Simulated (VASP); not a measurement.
Wanted: the native input for a VASP 6.6.1 run.

- Task: single point
- Functional: PBE
- Potentials or basis: VASP PAW PBE potentials, release 64 (Yb)
- Cutoff: 520 eV
- k mesh: 13 × 13 × 13
- Occupations: fermi-dirac, width 0.1 eV
- Spin: no spin polarisation
- Dipole correction: no
- Further INCAR settings: ALGO = Normal; EDIFF = 1e-06; NBANDS = 18

The structure of Yb lies in POSCAR:

```
Yb
1.0
    0.0000000000      2.6132036540      2.6132036540
    2.6132036540      0.0000000000      2.6132036540
    2.6132036540      2.6132036540      0.0000000000
Yb
1
Direct
    0.0000000000      0.0000000000      0.0000000000
```

These files were run (other wordings do the same):

INCAR

```
PREC = Accurate
ENCUT = 520
EDIFF = 1E-6
ISMEAR = -1
SIGMA = 0.1
LREAL = F
LASPH = T
NELM = 100
ALGO = Normal
ISIF = 2
LWAVE = F
LCHARG = F
GGA = PE
NBANDS = 18
```

KPOINTS

```
regular mesh
0
Gamma
  13 13 13
```

Potentials or basis: VASP PAW PBE potentials, release 64 (Yb).

The run is started by

```console
$ cat potpaw_PBE.64/Yb/POTCAR > POTCAR
$ mpirun -np 1 vasp_std > vasp.out
```

It gave:

```
Pressure : -1.1 GPa
```

It took 67 s on 1 thread of Intel(R) Xeon(R) 6975P-C (Granite Rapids), on a shared host, peak memory 0.2 GiB.
